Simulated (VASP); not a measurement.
The system is Sr2NbBiO6.

```
Sr Nb Bi O
1.0
     8.51733    0.00000    0.00000
     0.00000    8.51733    0.00000
     0.00000    0.00000    8.51733
Sr Nb Bi O
8 4 4 24
Direct
  0.50000 0.50000 0.50000
  0.00000 0.00000 0.00000
  0.00000 0.00000 0.50000
  0.00000 0.50000 0.00000
  0.50000 0.00000 0.00000
  0.50000 0.50000 0.00000
  0.50000 0.00000 0.50000
  0.00000 0.50000 0.50000
  0.25000 0.25000 0.25000
  0.25000 0.75000 0.75000
  0.75000 0.25000 0.75000
  0.75000 0.75000 0.25000
  0.75000 0.75000 0.75000
  0.75000 0.25000 0.25000
  0.25000 0.75000 0.25000
  0.25000 0.25000 0.75000
  0.21301 0.29690 0.48053
  0.21301 0.70310 0.51947
  0.78699 0.29690 0.51947
  0.78699 0.70310 0.48053
  0.29690 0.48053 0.21301
  0.70310 0.51947 0.21301
  0.29690 0.51947 0.78699
  0.70310 0.48053 0.78699
  0.48053 0.21301 0.29690
  0.51947 0.21301 0.70310
  0.51947 0.78699 0.29690
  0.48053 0.78699 0.70310
  0.28699 0.20310 0.01947
  0.28699 0.79690 0.98053
  0.71301 0.20310 0.98053
  0.71301 0.79690 0.01947
  0.20310 0.01947 0.28699
  0.79690 0.98053 0.28699
  0.20310 0.98053 0.71301
  0.79690 0.01947 0.71301
  0.01947 0.28699 0.20310
  0.98053 0.28699 0.79690
  0.98053 0.71301 0.20310
  0.01947 0.71301 0.79690
```

Base run:

- Program: VASP 6.6.1
- Functional: r2SCAN
- Dispersion: D3(BJ)
- Potentials or basis: VASP PAW PBE potentials, release 64 (Sr_sv, Nb_sv, Bi_d, O)
- Cutoff: 520 eV
- k mesh: 3 × 3 × 3
- Occupations: fermi-dirac, width 0.02 eV
- Spin: no spin polarisation

Its results: band gap on the k mesh 2.76 eV; pressure -6.3 GPa; largest force 0.548 eV/Å.

The run is repeated on the same cell with these changes: dispersion from D3(BJ) to none. What comes out?

Band gap on the k mesh 2.76 eV; pressure -5.1 GPa; largest force 0.548 eV/Å.

Dispersion adds attraction, which lowers the pressure at fixed volume and, as a term added to the energy, leaves the levels alone.

Caveats: the cell stands under tension; the PAW data sets were made with another functional, which shifts forces and pressure a little; spin-orbit coupling is left out, which moves the levels of the heavy elements; an odd mesh through Γ misses points on the zone boundary, where band edges can lie; three body term missing (at least some runs).

Cost: two timed runs behind this (inputs of 40 atoms) took 7.6 min of wall time each, on one NVIDIA H100 GPU, with one MPI rank of AMD EPYC 7R13 (Zen 3). Launch command: `mpirun -np 1 vasp_std > vasp.out`. The hosts and some GPUs were shared with other jobs, which can slow a run.
